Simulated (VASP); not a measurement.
# LiNbO3 (Cc) in VASP: notebook, part 2 of 2

VASP 6.6.1.

**3. Single point, PBE**

This run uses another cell than the first one, of 10.08 Å³/atom.

The input, INCAR:

```
  ALGO = Normal
  EDIFF = 1E-6
  ENCUT = 520
  GGA = PE
  ISIF = 2
  ISMEAR = 0
  LASPH = T
  LCHARG = F
  LREAL = F
  LWAVE = F
  NBANDS = 45
  NELM = 60
  PREC = Accurate
  SIGMA = 0.05
```

The input, KPOINTS:

```
k-points
0
Gamma
  6 6 6
```

The input, POSCAR:

```
LiNbO3
1.0
    2.5948427099      1.3857731518      4.6721811297
   -2.5948427099      1.3857731518      4.6721811297
    0.0000000000     -2.7715463036      4.6721811297
Li Nb O
2 2 6
Direct
    0.2816289705      0.2816289705      0.2816289705
    0.7816289705      0.7816289705      0.7816289705
    0.0004207091      0.0004207091      0.0004207091
    0.5004207091      0.5004207091      0.5004207091
    0.1105883052      0.3579662670      0.7210657481
    0.7210657481      0.1105883052      0.3579662670
    0.3579662670      0.7210657481      0.1105883052
    0.2210657481      0.8579662670      0.6105883052
    0.8579662670      0.6105883052      0.2210657481
    0.6105883052      0.2210657481      0.8579662670
```

Potentials or basis: VASP PAW PBE potentials, release 64 (Li_sv, Nb_sv, O).

Command:

```bash
$ cat potpaw_PBE.64/Li_sv/POTCAR potpaw_PBE.64/Nb_sv/POTCAR potpaw_PBE.64/O/POTCAR > POTCAR
$ mpirun -np 1 vasp_std > vasp.out
```

OUTCAR:

```text
EDIFF = 1E-6
   ENCUT = 520
   GGA = PE
   ISIF = 2
   ISMEAR = 0
   LASPH = T
   LREAL = F
   NELM = 60
   PREC = Accurate

 ion  position               nearest neighbor table
   1  0.282  0.282  0.282-   8 1.98  10 1.98   9 2.08   5 2.20   7 2.21   6 2.26
   2  0.782  0.782  0.782-   7 1.98   6 1.98   5 2.08   9 2.20   8 2.21  10 2.26
   3  0.000  0.000  0.000-   5 1.79   6 1.82   7 1.88   9 2.09   8 2.10  10 2.16
   4  0.500  0.500  0.500-   9 1.79  10 1.82   8 1.88   5 2.09   7 2.10   6 2.16
   5  0.111  0.358  0.721-   3 1.79   2 2.08   4 2.09   1 2.20
   6  0.721  0.111  0.358-   3 1.82   2 1.98   4 2.16   1 2.26
   7  0.358  0.721  0.111-   3 1.88   2 1.98   4 2.10   1 2.21
   8  0.221  0.858  0.611-   4 1.88   1 1.98   3 2.10   2 2.21
   9  0.858  0.611  0.221-   4 1.79   1 2.08   3 2.09   2 2.20
  10  0.611  0.221  0.858-   4 1.82   1 1.98   3 2.16   2 2.26

  LATTYP: Found a base centered monoclinic cell.
 ALAT       =     8.3146389108
 B/A-ratio  =     0.6241624532
 C/A-ratio  =     0.6533512050
 COS(beta)  =    -0.5101901256

  Lattice vectors:

 A1 = (   2.5948427099,   4.1573194554,   0.0000000000)
 A2 = (  -2.5948427099,   4.1573194554,   0.0000000000)
 A3 = (   0.0000000000,  -2.7715463036,   4.6721811297)

Analysis of symmetry for initial positions (statically):
=====================================================================
 Subroutine PRICEL returns:
 Original cell was already a primitive cell.

 Routine SETGRP: Setting up the symmetry group for a
 base centered monoclinic supercell.

 Subroutine GETGRP returns: Found  2 space group operations
 (whereof  1 operations were pure point group operations)
 out of a pool of  4 trial point group operations.

The static configuration has the point symmetry C_1 .
 The point group associated with its full space group is C_1h.

Analysis of symmetry for dynamics (positions and initial velocities):
=====================================================================
 Subroutine PRICEL returns:
 Original cell was already a primitive cell.

 Routine SETGRP: Setting up the symmetry group for a
 base centered monoclinic supercell.

 Subroutine GETGRP returns: Found  2 space group operations
 (whereof  1 operations were pure point group operations)
 out of a pool of  4 trial point group operations.

The dynamic configuration has the point symmetry C_1 .
 The point group associated with its full space group is C_1h.

 Subroutine INISYM returns: Found  2 space group operations
 (whereof  1 operations are pure point group operations),
 and found     1 'primitive' translations

----------------------------------------------------------------------------------------

                                     Primitive cell

  volume of cell :     100.8031

  direct lattice vectors                    reciprocal lattice vectors
     2.594842710  1.385773152  4.672181130     0.192689907  0.120269805  0.071344266
    -2.594842710  1.385773152  4.672181130    -0.192689907  0.120269805  0.071344266
     0.000000000 -2.771546304  4.672181130     0.000000000 -0.240539610  0.071344266

  length of vectors
     5.521127822  5.521127822  5.432379352     0.238084503  0.238084503  0.250897007

  position of ions in fractional coordinates (direct lattice)
[... 55 lines left out ...]
  0.500000  0.000000  0.000000      2.000000
  0.166667  0.166667 -0.000000      2.000000
  0.333333  0.166667  0.000000      4.000000
[... 16 lines left out ...]
 -0.333333  0.166667  0.166667      4.000000
 -0.166667  0.166667  0.166667      4.000000
 [... further k-points ...]
   k-points           NKPTS =     68   k-points in BZ     NKDIM =     68   number of bands    NBANDS=     45
   number of dos      NEDOS =    301   number of ions     NIONS =     10
   total plane-waves  NPLWV =  70560
   dimension x,y,z NGX =    42 NGY =   42 NGZ =   40
   dimension x,y,z NGXF=    84 NGYF=   84 NGZF=   80
   ions per type =               2   2   6
   NGX,Y,Z   is equivalent  to a cutoff of  12.65, 12.65, 12.24 a.u.
   NGXF,Y,Z  is equivalent  to a cutoff of  25.29, 25.29, 24.48 a.u.
 SYSTEM =  unknown system
   PREC   = accura    normal or accurate (medium, high low for compatibility)
   ISTART =      0    job   : 0-new  1-cont  2-samecut
   ICHARG =      2    charge: 1-file 2-atom 10-const
   ISPIN  =      1    spin polarized calculation?
   LNONCOLLINEAR =      F non collinear calculations
   LSORBIT =      F    spin-orbit coupling
   LASPH  =      T    aspherical Exc in radial PAW
   ENCUT  =  520.0 eV  38.22 Ry    6.18 a.u.  10.27 10.27 10.10*2*pi/ulx,y,z
   NELM   =     60;   NELMIN=  2; NELMDL= -5     # of ELM steps
   EDIFF  = 0.1E-05   stopping-criterion for ELM
   LREAL  =      F    real-space projection
   EDIFFG = 0.1E-04   stopping-criterion for IOM
   NSW    =      0    number of steps for IOM
   IBRION =     -1    ionic relax: 0-MD 1-quasi-New 2-CG
   NFREE  =      0    steps in history (QN), initial steepest desc. (CG)
   ISIF   =      2    stress and relaxation
   ISYM   =      2    0-nonsym 1-usesym 2-fastsym
   POTIM  = 0.5000    time-step for ionic-motion
   TEBEG  =    0.0;   TEEND  =   0.0 temperature during run
   PSTRESS=    0.0 pullay stress
   NELECT =      68.0000    total number of electrons
   NUPDOWN=      -1.0000    fix difference up-down
   EMIN   =  10.00;   EMAX   =-10.00  energy-range for DOS
   EFERMI =   0.00;   METHOD = LEGACY
   ISMEAR =     0;   SIGMA  =   0.05  broadening in eV -4-tet -1-fermi 0-gaus
   EFERMI_NEDOS =   21; number of points for ismear=-14 and -15
   IALGO  =     38    algorithm
   IMIX   =      4    mixing-type and parameters
     AMIX     =   0.40;   BMIX     =  1.00
     AMIX_MAG =   1.60;   BMIX_MAG =  1.00
  volume/ion in A,a.u.               =      10.08        68.03
  Fermi-wavevector in a.u.,A,eV,Ry     =   1.435775  2.713222 28.047734  2.061450
  Thomas-Fermi vector in A             =   2.555037
   LORBIT       =      0    0 simple, 1 ext, 2 COOP (PROOUT), +10 PAW based schemes
   GGA     = PE    functional components
   LHFCALC =     F    Hartree Fock is set to
   AEXX    =    0.0000 exact exchange contribution
   IVDW    =     0    specifies the selected vdW correction
   LEPSILON=     F    determine dielectric tensor
   LRPA    =     F    only Hartree local field effects (RPA)
 non-spin polarized calculation
 Gauss-broadening in eV      SIGMA  =   0.05
  energy-cutoff  :      520.00
  volume of cell :      100.80
 maximum number of plane-waves:      2748
 NGX is ok and might be reduce to    42
   NGX = 21   NGY = 21   NGZ = 21

 number of electron      67.9999996 magnetization

 Free energy of the ion-electron system (eV)
  ---------------------------------------------------
  ext. energy  EPLUGINS =         0.00000000
  ---------------------------------------------------
  free energy    TOTEN  =       -79.23520627 eV

  energy without entropy =      -79.23520627  energy(sigma->0) =      -79.23520627

 E-fermi :   4.3722     XC(G=0): -11.0550

 val. band max:        4.1179719590   @ k =   0.0000   0.0000   0.0000
 cond. band min:       7.8999365151   @ k =   0.1667   0.1667  -0.0000
 fundamental gap:      3.7819645561
 Fermi energy:         4.3721876024

 k-point     1 :       0.0000    0.0000    0.0000
  band No.  band energies     occupation
      1     -49.8275      2.00000
      2     -49.8070      2.00000
      3     -38.4825      2.00000
      4     -38.4792      2.00000
      5     -26.4104      2.00000
      6     -26.2225      2.00000
[... 1141 lines left out ...]
     44      13.9599      0.00000
     45      14.6790      0.00000

 [... further k-points ...]
[... 5 lines left out ...]
  --------------------------------------------------------------------------------------
  -------------------------------------------------------------------------------------
  Total        7.3062137     21.1890648      8.2827981      0.0000000      1.9861775      0.0000000
  in kB      116.1258361    336.7815337    131.6477843      0.0000000     31.5685433      0.0000000
  external PRESSURE =     194.8517181 kB  Pullay stress =       0.0000000 kB

 VOLUME and BASIS-vectors are now :
 -----------------------------------------------------------------------------
  energy-cutoff  :      520.00
  volume of cell :      100.80
      direct lattice vectors                 reciprocal lattice vectors
     2.594842710  1.385773152  4.672181130     0.192689907  0.120269805  0.071344266
    -2.594842710  1.385773152  4.672181130    -0.192689907  0.120269805  0.071344266
     0.000000000 -2.771546304  4.672181130     0.000000000 -0.240539610  0.071344266

 POSITION                                       TOTAL-FORCE (eV/Angst)
 -----------------------------------------------------------------------------------
      0.00000      0.00000      3.94746        -0.044494      0.182573      0.066999
      0.00000      0.00000     10.95574         0.044494      0.182573      0.066999
      0.00000      0.00000      0.00590         1.512752     -0.687096     -1.212712
      0.00000      0.00000      7.01417        -1.512752     -0.687096     -1.212712
     -0.64191     -1.34916      5.55812        -1.155261      1.477947      0.560852
      1.58409      0.16036      5.55812        -0.758326     -1.454325      0.673209
     -0.94219      1.18879      5.55812         0.328845      0.480901     -0.088349
     -1.65266     -0.19698      7.89421        -0.328845      0.480901     -0.088349
      0.64191      1.42239      7.89421         1.155261      1.477947      0.560852
      1.01075     -1.22541      7.89421         0.758326     -1.454325      0.673209
 -----------------------------------------------------------------------------------
    total drift:                                0.000000     -0.000452     -0.001010

  FREE ENERGIE OF THE ION-ELECTRON SYSTEM (eV)
  ---------------------------------------------------
  free  energy   TOTEN  =       -79.2352062701 eV

  energy  without entropy=      -79.2352062701  energy(sigma->0) =      -79.23520627
```

It took 8.2 min on 1 thread of Intel Xeon Platinum 8488C (Sapphire Rapids), shared host; peak memory 0.4 GiB.

What came out:

```
Free energy            : -79.2352 eV
Largest force          : 2.057 eV/Å
Band gap on the k mesh : 3.78 eV (least direct gap 3.79 eV)
```

Forces on the atoms (eV/Å):
```
Li  -0.044  0.183  0.067
Li   0.044  0.183  0.067
Nb   1.513 -0.687 -1.213
Nb  -1.513 -0.687 -1.213
O   -1.155  1.478  0.561
O   -0.758 -1.454  0.673
O    0.329  0.481 -0.088
O   -0.329  0.481 -0.088
O    1.155  1.478  0.561
O    0.758 -1.454  0.673
```

Caveat: the cutoff is under 1.25 times the usual one of these potentials, so pressure, stress and relaxed cells hold a basis-set (Pulay) error; forces of over 1 eV/Å act on the atoms, so gaps and moduli don't describe the material at rest. A k mesh can miss the band edges.

**4. Single point, PBE (strain +0.0750 x Voigt [0, 1, 0, 0, 0, 0])**

The input, INCAR:

```
PREC = Accurate
ENCUT = 520
EDIFF = 1E-6
ISMEAR = 0
SIGMA = 0.05
LREAL = F
LASPH = T
NELM = 60
ALGO = Normal
ISIF = 2
LWAVE = F
LCHARG = F
GGA = PE
NBANDS = 45
```

The input, KPOINTS:

```
Automatic mesh
0
Gamma
  6 6 6
```

Changes to POSCAR since step 3:

```diff
@@ -2,5 +2,5 @@
 1.0
-    2.5948427099      1.3857731518      4.6721811297
-   -2.5948427099      1.3857731518      4.6721811297
-    0.0000000000     -2.7715463036      4.6721811297
+    2.5948427099      1.6104931224      4.6721811297
+   -2.5948427099      1.6104931224      4.6721811297
+    0.0000000000     -3.2209862447      4.6721811297
 Li Nb O
```

Potentials or basis: VASP PAW PBE potentials, release 64 (Li_sv, Nb_sv, O).

Command:

```bash
$ cat potpaw_PBE.64/Li_sv/POTCAR potpaw_PBE.64/Nb_sv/POTCAR potpaw_PBE.64/O/POTCAR > POTCAR
$ mpirun -np 1 vasp_std > vasp.out
```

OUTCAR:

```text
PREC = Accurate
   ENCUT = 520
   EDIFF = 1E-6
   ISMEAR = 0
   LREAL = F
   LASPH = T
   NELM = 60
   ISIF = 2
   GGA = PE

 ion  position               nearest neighbor table
   1  0.282  0.282  0.282-   9 2.08  10 2.19   8 2.19   6 2.27
   2  0.782  0.782  0.782-   5 2.08   6 2.19   7 2.19  10 2.27
   3  0.000  0.000  0.000-   7 1.89   6 1.96   5 1.98  10 2.16   8 2.22   9 2.23
   4  0.500  0.500  0.500-   8 1.89  10 1.96   9 1.98   6 2.16   7 2.22   5 2.23
   5  0.111  0.358  0.721-   3 1.98   2 2.08   4 2.23
   6  0.721  0.111  0.358-   3 1.96   4 2.16   2 2.19   1 2.27
   7  0.358  0.721  0.111-   3 1.89   2 2.19   4 2.22
   8  0.221  0.858  0.611-   4 1.89   1 2.19   3 2.22
   9  0.858  0.611  0.221-   4 1.98   1 2.08   3 2.23
  10  0.611  0.221  0.858-   4 1.96   3 2.16   1 2.19   2 2.27

  LATTYP: Found a base centered monoclinic cell.
 ALAT       =     9.6629587342
 B/A-ratio  =     0.5370700178
 C/A-ratio  =     0.5872796861
 COS(beta)  =    -0.5675887336

  Lattice vectors:

 A1 = (   2.5948427099,   4.8314793671,   0.0000000000)
 A2 = (  -2.5948427099,   4.8314793671,   0.0000000000)
 A3 = (   0.0000000000,  -3.2209862447,   4.6721811297)

Analysis of symmetry for initial positions (statically):
=====================================================================
 Subroutine PRICEL returns:
 Original cell was already a primitive cell.

 Routine SETGRP: Setting up the symmetry group for a
 base centered monoclinic supercell.

 Subroutine GETGRP returns: Found  2 space group operations
 (whereof  1 operations were pure point group operations)
 out of a pool of  4 trial point group operations.

The static configuration has the point symmetry C_1 .
 The point group associated with its full space group is C_1h.

Analysis of symmetry for dynamics (positions and initial velocities):
[... 150 lines left out ...]
  Fermi-wavevector in a.u.,A,eV,Ry     =   1.365623  2.580653 25.373865  1.864926
  Thomas-Fermi vector in A             =   2.491835
   LORBIT       =      0    0 simple, 1 ext, 2 COOP (PROOUT), +10 PAW based schemes
   GGA     = PE    functional components
   LHFCALC =     F    Hartree Fock is set to
   AEXX    =    0.0000 exact exchange contribution
   IVDW    =     0    specifies the selected vdW correction
   LEPSILON=     F    determine dielectric tensor
   LRPA    =     F    only Hartree local field effects (RPA)
 non-spin polarized calculation
 Gauss-broadening in eV      SIGMA  =   0.05
  energy-cutoff  :      520.00
  volume of cell :      117.15
 maximum number of plane-waves:      3178
 NGX is ok and might be reduce to    42
   NGX = 21   NGY = 21   NGZ = 21

 number of electron      67.9999997 magnetization

 Free energy of the ion-electron system (eV)
  ---------------------------------------------------
  ext. energy  EPLUGINS =         0.00000000
  ---------------------------------------------------
  free energy    TOTEN  =       -79.43391580 eV

  energy without entropy =      -79.43391580  energy(sigma->0) =      -79.43391580

 E-fermi :   3.0887     XC(G=0): -10.3163

 val. band max:        2.7883380219   @ k =  -0.3333   0.1667   0.0000
 cond. band min:       5.8822571380   @ k =   0.5000  -0.0000   0.3333
 fundamental gap:      3.0939191161
 Fermi energy:         3.0886800201

 k-point     1 :       0.0000    0.0000    0.0000
  band No.  band energies     occupation
      1     -51.8712      2.00000
      2     -51.8621      2.00000
      3     -40.1342      2.00000
      4     -40.1327      2.00000
      5     -28.0645      2.00000
      6     -28.0177      2.00000
[... 1141 lines left out ...]
     44      11.0425      0.00000
     45      11.6112      0.00000

 [... further k-points ...]
[... 5 lines left out ...]
  --------------------------------------------------------------------------------------
  -------------------------------------------------------------------------------------
  Total       -6.0464071    -16.3695139     -5.6814727      0.0000000     -1.0640853      0.0000000
  in kB      -82.6926919   -223.8749660    -77.7017274      0.0000000    -14.5527870      0.0000000
  external PRESSURE =    -128.0897951 kB  Pullay stress =       0.0000000 kB

 VOLUME and BASIS-vectors are now :
 -----------------------------------------------------------------------------
  energy-cutoff  :      520.00
  volume of cell :      117.15
      direct lattice vectors                 reciprocal lattice vectors
     2.594842710  1.610493122  4.672181130     0.192689907  0.103487972  0.071344266
    -2.594842710  1.610493122  4.672181130    -0.192689907  0.103487972  0.071344266
     0.000000000 -3.220986245  4.672181130     0.000000000 -0.206975943  0.071344266

 POSITION                                       TOTAL-FORCE (eV/Angst)
 -----------------------------------------------------------------------------------
      0.00000      0.00000      3.94746        -0.012051     -0.078874     -0.035523
      0.00000      0.00000     10.95574         0.012051     -0.078874     -0.035523
      0.00000      0.00000      0.00590        -0.879152      0.253050      0.617255
      0.00000      0.00000      7.01417         0.879152      0.253050      0.617255
     -0.64191     -1.56794      5.55812         0.626577     -0.894796     -0.238844
      1.58409      0.18637      5.55812         0.272516      1.038344     -0.307289
     -0.94219      1.38157      5.55812        -0.422224     -0.317723     -0.035599
     -1.65266     -0.22892      7.89421         0.422224     -0.317723     -0.035599
      0.64191      1.65305      7.89421        -0.626577     -0.894796     -0.238844
      1.01075     -1.42412      7.89421        -0.272516      1.038344     -0.307289
 -----------------------------------------------------------------------------------
    total drift:                               -0.000000      0.000389      0.000256

  FREE ENERGIE OF THE ION-ELECTRON SYSTEM (eV)
  ---------------------------------------------------
  free  energy   TOTEN  =       -79.4339158028 eV

  energy  without entropy=      -79.4339158028  energy(sigma->0) =      -79.43391580
```

stdout:

```text
POSCAR found type information on POSCAR LiNbO
 POSCAR found :  3 types and      10 ions
 scaLAPACK will be used
 LDA part: xc-table for (Slater+PW92), standard interpolation
 POSCAR, INCAR and KPOINTS ok, starting setup
 FFT: planning ... GRIDC
 FFT: planning ... GRID_SOFT
 FFT: planning ... GRID
 WAVECAR not read
 entering main loop
```

Run time: 9.5 min. Hardware: 1 thread of Intel Xeon Platinum 8488C (Sapphire Rapids), shared host; peak memory 0.43 GiB.

What came out:

* Free energy: -79.4339 eV
* Largest force: 1.118 eV/Å
* Band gap on the k mesh: 3.09 eV (least direct gap 3.13 eV)

Forces in eV/Å, atoms in the order of the input:
```
Li  -0.012 -0.079 -0.036
Li   0.012 -0.079 -0.036
Nb  -0.879  0.253  0.617
Nb   0.879  0.253  0.617
O    0.627 -0.895 -0.239
O    0.273  1.038 -0.307
O   -0.422 -0.318 -0.036
O    0.422 -0.318 -0.036
O   -0.627 -0.895 -0.239
O   -0.273  1.038 -0.307
```

Levels at points of the mesh, in eV from the valence-band top:
```tsv
k point	band 32	band 33	band 34	band 35	band 36	band 37
(0.00, 0.00, 0.00)	-0.31	-0.03	-0.01	3.15	3.16	3.48
(0.50, 0.00, 0.00)	-0.29	-0.20	-0.03	3.34	3.39	3.92
(0.50, 0.50, 0.00)	-0.70	-0.53	-0.29	3.26	3.50	4.11
(0.00, 0.00, 0.50)	-0.29	-0.14	-0.14	3.39	3.39	4.14
(0.50, 0.00, 0.50)	-0.68	-0.44	-0.15	3.19	3.67	3.90
(0.50, 0.50, 0.50)	-0.39	-0.29	-0.29	3.86	3.86	4.18
```

Caveat: the cell differs from its parent crystal (strain +0.0750 x Voigt [0, 1, 0, 0, 0, 0]); the cutoff is under 1.25 times the usual one of these potentials, so pressure, stress and relaxed cells hold a basis-set (Pulay) error; forces of over 1 eV/Å act on the atoms, so gaps and moduli don't describe the material at rest. A k mesh can miss the band edges.

**5. The runs side by side**

| cell | gap on the mesh (eV) | largest force (eV/Å) |
| --- | --- | --- |
| a = 5.615, b = 5.615, c = 5.805 Å, angles 60.8, 60.8, 55.0°, 10 atoms | 2.47 | 1.76 |
| a = 5.521, b = 5.521, c = 5.432 Å, angles 53.1, 53.1, 56.1°, 10 atoms | 3.78 | 2.06 |
| a = 5.582, b = 5.582, c = 5.675 Å, angles 58.3, 58.3, 55.4°, 10 atoms | 3.09 | 1.12 |

Alike in all rows: task single point; level PBE; potentials or basis VASP PAW PBE potentials, release 64 (Li_sv, Nb_sv, O); no spin polarisation; k mesh 6 × 6 × 6; cutoff (eV) 520; smearing gaussian 0.05 eV.

Caveats: the cutoff is under 1.25 times the usual one of these potentials, so pressure, stress and relaxed cells hold a basis-set (Pulay) error; forces of over 1 eV/Å act on the atoms, so gaps and moduli don't describe the material at rest.

Absolute energies hang on the potentials; compare differences alone.
